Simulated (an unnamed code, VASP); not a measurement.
**One calculation of SiC5, two programs**

INCAR

```
SYSTEM = SiC5
PREC     = Accurate       ! precision mode
ENCUT    = 600            ! plane-wave cutoff, eV
EDIFF    = 1E-6           ! SCF threshold, eV
ISMEAR   = 0              ! smearing method
SIGMA    = 0.1            ! smearing width, eV
LREAL    = .FALSE.        ! projectors in reciprocal space
LASPH    = .TRUE.         ! aspherical terms in the spheres
NELM     = 80             ! most SCF steps
ALGO     = Normal         ! electronic algorithm
ISIF     = 3              ! what is computed and relaxed
LWAVE    = .FALSE.        ! write WAVECAR
LCHARG   = .FALSE.        ! write CHGCAR
GGA      = PE             ! functional
IBRION   = 2              ! ionic algorithm
NSW      = 90             ! ionic steps
EDIFFG   = -0.04          ! ionic threshold
```

KPOINTS

```
Automatic mesh
0
G
  6 6 4
  0 0 0
```

The input POSCAR:

```
SiC5
1.0
    5.1401796900      0.0000000000      0.0000000000
   -2.5700898500      4.4515261900      0.0000000000
    0.0000000000      0.0000000000      4.6189359900
Si C
1 5
Direct
    0.0000000000      0.0000000000      0.5000000000
    0.0000000000      0.6383360000      0.0000000000
    0.6383360000      0.0000000000      0.0000000000
    0.3616640000      0.3616640000      0.0000000000
    0.6666666700      0.3333333300      0.5000000000
    0.3333333300      0.6666666700      0.5000000000
```

Input for the unnamed code:

```yaml
crystal:
  lattice:
    - [5.14017969, 0.0, 0.0]
    - [-2.57008985, 4.45152619, 0.0]
    - [0.0, 0.0, 4.61893599]
  atoms:
    - { symbol: Si, position: [0.0, 0.0, 0.5] }
    - { symbol: C, position: [0.0, 0.638336, 0.0] }
    - { symbol: C, position: [0.638336, 0.0, 0.0] }
    - { symbol: C, position: [0.361664, 0.361664, 0.0] }
    - { symbol: C, position: [0.66666667, 0.33333333, 0.5] }
    - { symbol: C, position: [0.33333333, 0.66666667, 0.5] }
basis:
  ecutwfc: 420
kpoints:
  mp_grid: { grid: [6, 6, 4] }
hamiltonian:
  xc: pbe
scf:
  occupations: { method: gaussian, width: 0.1 }
  lower_state_search: "off"
output:
  forces: true
  stress: true
  eigenvalues: true
relax:
  adjacent_minimum: "off"
  f_tol: 0.04
  max_steps: 70
  cell: { stress_tol: 0.4 }
```

Change from the starting cell: species swapped into the YMg5 type (P-62m, No. 189).

Alike in both runs: task relaxation of cell and atoms; functional PBE; k mesh 6 × 6 × 4; occupations gaussian, width 0.1 eV; no spin polarisation.

```csv
,VASP,unnamed code
version,VASP 6.6.1,unnamed code
potentials or method,"VASP PAW PBE potentials, release 64 (Si, C), cutoff 600 eV","scalar-relativistic, plane waves, PAW"
valence electrons in the cell,24,24
```

```csv
,VASP,unnamed code,unnamed code less VASP
"gap on the k mesh at the Fermi level, each at its own relaxed structure (eV)",none,none,-
relaxed volume (Å³/atom),7.71,13.49,+5.777
relaxed length of the cell vector where the two differ most in proportion (Å),3.401,8.413,+5.0117
```

A gap of «none» marks a metal or a gap that the smearing closes. One of these differences is far larger than is usual between the two programs; its cause wasn't traced.

Noted on VASP's run: the volume moved by over 15 %.

Time and hardware:

|  | unnamed code | VASP |
| --- | --- | --- |
| wall time | 169 s | not given |
| run on | 1 thread | 1 core |
| processor | Intel Xeon Platinum 8259CL (Skylake/Cascade Lake) | Intel Xeon 8259CL |
| launch command | `dft run input.yaml --threads 1 --pin off --max-ram 2560MiB --backend cpu --events-out ev --progress --plain --runs-dir out` | `mpirun -np 1 vasp_std > vasp.out` |

Each run was timed once on a shared host, so it is rough. The unnamed code's time covers its whole relaxation, of 39 steps. The unnamed code was a development build. These times show the scale of the cost.
